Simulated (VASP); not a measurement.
# ZnSe (F-43m) in VASP: notebook, part 2 of 2

VASP 6.6.1. The steps go on from the part before.

## Step 3: Relaxation of cell and atoms, r2SCAN

POSCAR

```
ZnSe
1.0
    0.0000000000      2.8324430000      2.8324430000
    2.8324430000      0.0000000000      2.8324430000
    2.8324430000      2.8324430000      0.0000000000
Zn Se
1 1
Direct
    0.0000000000      0.0000000000      0.0000000000
    0.7500000000      0.7500000000      0.7500000000
```

INCAR.step1

```
SYSTEM = ZnSe
PREC = Accurate ; ENCUT = 550
ISMEAR = 0 ; SIGMA = 0.02
LREAL = .False. ; LASPH = .True.
NELM = 120 ; GGA = PE
ALGO = Normal ; EDIFF = 1E-5
LWAVE = .True. ; LCHARG = .False.
GGA_COMPAT = .False. ; IBRION = 2
ISIF = 3 ; EDIFFG = -0.005
NELMIN = 4 ; NSW = 100
```

INCAR.step2

```
SYSTEM = ZnSe
PREC = Accurate ; ENCUT = 550
EDIFF = 1E-7 ; ISMEAR = 0
SIGMA = 0.02 ; LREAL = .False.
LASPH = .True. ; NELM = 120
ALGO = Normal ; ISIF = 3
LWAVE = .False. ; LCHARG = .False.
METAGGA = R2SCAN ; LMIXTAU = .True.
IBRION = 2 ; NSW = 70
EDIFFG = -0.02 ; ISTART = 1
GGA_COMPAT = .False. ; NELMIN = 4
```

KPOINTS

```
regular mesh
0
Gamma
  8 8 8
  0 0 0
```

Potentials or basis: VASP PAW PBE potentials, release 64 (Zn, Se).

Started as:

```
$ cat potpaw_PBE.64/Zn/POTCAR potpaw_PBE.64/Se/POTCAR > POTCAR
$ cp INCAR.step1 INCAR
$ mpirun -np 1 vasp_std > vasp.out
$ cp INCAR.step2 INCAR
$ mpirun -np 1 vasp_std > vasp.out
```

OUTCAR:

```text
SYSTEM = ZnSe
   PREC = Accurate
   ENCUT = 550
   EDIFF = 1E-7
   ISMEAR = 0
   LREAL = .False.
   LASPH = .True.
   NELM = 120
   ISIF = 3
   METAGGA = R2SCAN
   IBRION = 2
   NSW = 70
   EDIFFG = -0.02
   ISTART = 1
   NELMIN = 4

 ion  position               nearest neighbor table
   1  0.000  0.000  0.000-   2 2.45   2 2.45   2 2.45   2 2.45
   2  0.750  0.750  0.750-   1 2.45   1 2.45   1 2.45   1 2.45

  LATTYP: Found a face centered cubic cell.
 ALAT       =     5.6648860000

  Lattice vectors:

 A1 = (   0.0000000000,   2.8324430000,   2.8324430000)
 A2 = (   2.8324430000,   0.0000000000,   2.8324430000)
 A3 = (   2.8324430000,   2.8324430000,   0.0000000000)

Analysis of symmetry for initial positions (statically):
=====================================================================
 Subroutine PRICEL returns:
 Original cell was already a primitive cell.

 Routine SETGRP: Setting up the symmetry group for a
 face centered cubic supercell.

 Subroutine GETGRP returns: Found 24 space group operations
 (whereof 24 operations were pure point group operations)
 out of a pool of 48 trial point group operations.

The static configuration has the point symmetry T_d .

Analysis of symmetry for dynamics (positions and initial velocities):
=====================================================================
 Subroutine PRICEL returns:
 Original cell was already a primitive cell.

 Routine SETGRP: Setting up the symmetry group for a
 face centered cubic supercell.

 Subroutine GETGRP returns: Found 24 space group operations
 (whereof 24 operations were pure point group operations)
 out of a pool of 48 trial point group operations.

The dynamic configuration has the point symmetry T_d .

 Subroutine INISYM returns: Found 24 space group operations
 (whereof 24 operations are pure point group operations),
 and found     1 'primitive' translations

----------------------------------------------------------------------------------------

                                     Primitive cell

  volume of cell :      45.4479

  direct lattice vectors                    reciprocal lattice vectors
     0.000000000  2.832443000  2.832443000    -0.176526059  0.176526059  0.176526059
     2.832443000  0.000000000  2.832443000     0.176526059 -0.176526059  0.176526059
     2.832443000  2.832443000  0.000000000     0.176526059  0.176526059 -0.176526059

  length of vectors
     4.005679305  4.005679305  4.005679305     0.305752103  0.305752103  0.305752103

  position of ions in fractional coordinates (direct lattice)
     0.000000000  0.000000000  0.000000000
     0.750000000  0.750000000  0.750000000

  ion indices of the primitive-cell ions
   primitive index   ion index
                 1           1
                 2           2

----------------------------------------------------------------------------------------

 KPOINTS: regular mesh

Automatic generation of k-mesh.
 Grid dimensions read from file:
 generate k-points for:    8    8    8

 Generating k-lattice:

  Cartesian coordinates                     Fractional coordinates (reciprocal lattice)
    -0.022065757  0.022065757  0.022065757     0.125000000  0.000000000  0.000000000
     0.022065757 -0.022065757  0.022065757     0.000000000  0.125000000  0.000000000
     0.022065757  0.022065757 -0.022065757     0.000000000  0.000000000  0.125000000

  Length of vectors
     0.038219013  0.038219013  0.038219013

  Shift w.r.t. Gamma in fractional coordinates (k-lattice)
     0.000000000  0.000000000  0.000000000

 Subroutine IBZKPT returns following result:
 ===========================================

 Found     29 irreducible k-points:

 Following reciprocal coordinates:
            Coordinates               Weight
  0.000000  0.000000  0.000000      1.000000
  0.125000  0.000000  0.000000      8.000000
  0.250000  0.000000  0.000000      8.000000
  0.375000  0.000000  0.000000      8.000000
  0.500000  0.000000  0.000000      4.000000
  0.125000  0.125000  0.000000      6.000000
[... 16 lines left out ...]
  0.500000  0.250000  0.125000     48.000000
 -0.375000  0.250000  0.125000     24.000000
 [... further k-points ...]
   k-points           NKPTS =     29   k-points in BZ     NKDIM =     29   number of bands    NBANDS=     13
   number of dos      NEDOS =    301   number of ions     NIONS =      2
   total plane-waves  NPLWV =  32768
   dimension x,y,z NGX =    32 NGY =   32 NGZ =   32
   dimension x,y,z NGXF=    64 NGYF=   64 NGZF=   64
   ions per type =               1   1
   NGX,Y,Z   is equivalent  to a cutoff of  13.28, 13.28, 13.28 a.u.
   NGXF,Y,Z  is equivalent  to a cutoff of  26.56, 26.56, 26.56 a.u.
 SYSTEM =  ZnSe
   PREC   = accura    normal or accurate (medium, high low for compatibility)
   ISTART =      1    job   : 0-new  1-cont  2-samecut
   ICHARG =      0    charge: 1-file 2-atom 10-const
   ISPIN  =      1    spin polarized calculation?
   LNONCOLLINEAR =      F non collinear calculations
   LSORBIT =      F    spin-orbit coupling
   LASPH  =      T    aspherical Exc in radial PAW
   ENCUT  =  550.0 eV  40.42 Ry    6.36 a.u.   7.66  7.66  7.66*2*pi/ulx,y,z
   NELM   =    120;   NELMIN=  4; NELMDL=  0     # of ELM steps
   EDIFF  = 0.1E-06   stopping-criterion for ELM
   LREAL  =      F    real-space projection
   EDIFFG = -.2E-01   stopping-criterion for IOM
   NSW    =     70    number of steps for IOM
   IBRION =      2    ionic relax: 0-MD 1-quasi-New 2-CG
   NFREE  =      1    steps in history (QN), initial steepest desc. (CG)
   ISIF   =      3    stress and relaxation
   ISYM   =      2    0-nonsym 1-usesym 2-fastsym
   POTIM  = 0.5000    time-step for ionic-motion
   TEBEG  =    0.0;   TEEND  =   0.0 temperature during run
   PSTRESS=    0.0 pullay stress
   NELECT =      18.0000    total number of electrons
   NUPDOWN=      -1.0000    fix difference up-down
   EMIN   =  10.00;   EMAX   =-10.00  energy-range for DOS
   EFERMI =   0.00;   METHOD = LEGACY
   ISMEAR =     0;   SIGMA  =   0.02  broadening in eV -4-tet -1-fermi 0-gaus
   EFERMI_NEDOS =   21; number of points for ismear=-14 and -15
   IALGO  =     38    algorithm
   IMIX   =      4    mixing-type and parameters
     AMIX     =   0.40;   BMIX     =  1.00
     AMIX_MAG =   1.60;   BMIX_MAG =  1.00
  volume/ion in A,a.u.               =      22.72       153.35
  Fermi-wavevector in a.u.,A,eV,Ry     =   1.202249  2.271922 19.665903  1.445403
  Thomas-Fermi vector in A             =   2.338036
   LORBIT       =      0    0 simple, 1 ext, 2 COOP (PROOUT), +10 PAW based schemes
   METAGGA = R2SCAN    functional components
   LHFCALC =     F    Hartree Fock is set to
   AEXX    =    0.0000 exact exchange contribution
   IVDW    =     0    specifies the selected vdW correction
   LEPSILON=     F    determine dielectric tensor
   LRPA    =     F    only Hartree local field effects (RPA)
 conjugate gradient relaxation of ions
 non-spin polarized calculation
 Gauss-broadening in eV      SIGMA  =   0.02
  energy-cutoff  :      550.00
  volume of cell :       45.45
 maximum number of plane-waves:      1363
   NGX = 15   NGY = 15   NGZ = 15

 number of electron      17.9999990 magnetization

 Free energy of the ion-electron system (eV)
  ---------------------------------------------------
  ext. energy  EPLUGINS =         0.00000000
  ---------------------------------------------------
  free energy    TOTEN  =       -24.90922068 eV

  energy without entropy =      -24.90922068  energy(sigma->0) =      -24.90922068

 E-fermi :   1.4457     XC(G=0):  -9.9269

 val. band max:        1.3105106347   @ k =   0.0000   0.0000   0.0000
 cond. band min:       3.1838310883   @ k =   0.0000   0.0000   0.0000
 fundamental gap:      1.8733204536
 Fermi energy:         1.4456686995

 k-point     1 :       0.0000    0.0000    0.0000
  band No.  band energies     occupation
      1     -12.4125      2.00000
      2      -5.3888      2.00000
      3      -5.3888      2.00000
      4      -5.3888      2.00000
      5      -4.9795      2.00000
      6      -4.9795      2.00000
      7       1.3105      2.00000
      8       1.3105      2.00000
      9       1.3105      2.00000
     10       3.1838      0.00000
     11       7.6255      0.00000
     12       7.6255      0.00000
     13       7.6255      0.00000
[... 353 lines left out ...]
 k-point    24 :      -0.3750    0.2500    0.1250
  band No.  band energies     occupation
      1     -11.4583      2.00000
      2      -5.2734      2.00000
      3      -5.2368      2.00000
      4      -5.0146      2.00000
      5      -4.9735      2.00000
      6      -4.7730      2.00000
      7      -3.6454      2.00000
      8      -1.1231      2.00000
      9      -0.1807      2.00000
     10       6.0451      0.00000
     11       7.2733      0.00000
     12       9.2744      0.00000
     13      10.5511      0.00000

 [... further k-points ...]
[... 5 lines left out ...]
  --------------------------------------------------------------------------------------
  -------------------------------------------------------------------------------------
  Total        0.0302814      0.0302814      0.0302814      0.0000000     -0.0000000     -0.0000000
  in kB        1.0675114      1.0675114      1.0675114      0.0000000     -0.0000000     -0.0000000
  external PRESSURE =       1.0675114 kB  Pullay stress =       0.0000000 kB

 VOLUME and BASIS-vectors are now :
 -----------------------------------------------------------------------------
  energy-cutoff  :      550.00
  volume of cell :       45.45
      direct lattice vectors                 reciprocal lattice vectors
     0.000000000  2.832443000  2.832443000    -0.176526059  0.176526059  0.176526059
     2.832443000  0.000000000  2.832443000     0.176526059 -0.176526059  0.176526059
     2.832443000  2.832443000  0.000000000     0.176526059  0.176526059 -0.176526059

 POSITION                                       TOTAL-FORCE (eV/Angst)
 -----------------------------------------------------------------------------------
      0.00000      0.00000      0.00000        -0.000000     -0.000000     -0.000000
      4.24866      4.24866      4.24866         0.000000      0.000000      0.000000
 -----------------------------------------------------------------------------------
    total drift:                               -0.000000     -0.000000      0.000000

  FREE ENERGIE OF THE ION-ELECTRON SYSTEM (eV)
  ---------------------------------------------------
  free  energy   TOTEN  =       -24.9092206791 eV

  energy  without entropy=      -24.9092206791  energy(sigma->0) =      -24.90922068

 reached required accuracy - stopping structural energy minimisation
```

It took 2.7 min on 1 thread of Intel Xeon 8481C, shared host; peak memory 0.19 GiB.

What came out:

```yaml
Free_energy: -24.9092 eV
Pressure_after_relaxing: 0.1 GPa
Band_gap_on_the_k_mesh: 1.87 eV
```

Final structure:
```cif
data_structure
_symmetry_space_group_name_H-M 'P 1'
_symmetry_Int_Tables_number 1
_cell_length_a 4.0057
_cell_length_b 4.0057
_cell_length_c 4.0057
_cell_angle_alpha 60.000
_cell_angle_beta 60.000
_cell_angle_gamma 60.000
_cell_volume 45.45
loop_
_atom_site_label
_atom_site_type_symbol
_atom_site_fract_x
_atom_site_fract_y
_atom_site_fract_z
_atom_site_occupancy
Zn1 Zn 0.00000 0.00000 0.00000 1
Se1 Se 0.75000 0.75000 0.75000 1
```

Levels at points of the mesh, in eV from the valence-band top:
```
           k point  band 5  band 6  band 7  band 8  band 9  band 10  band 11  band 12  band 13
(0.00, 0.00, 0.00)   -6.29   -6.29    0.00    0.00    0.00     1.87     6.31     6.31     6.31
(0.50, 0.00, 0.00)   -6.27   -6.13   -5.31   -0.89   -0.89     3.06     6.86     6.86     9.08
(0.50, 0.50, 0.00)   -6.24   -6.11   -4.80   -2.24   -2.24     3.33     3.87    11.52    12.08
```

Caveat: the relaxation stopped at its first step, so nothing moved; the PAW data sets were made with another functional, which shifts forces and pressure a little.
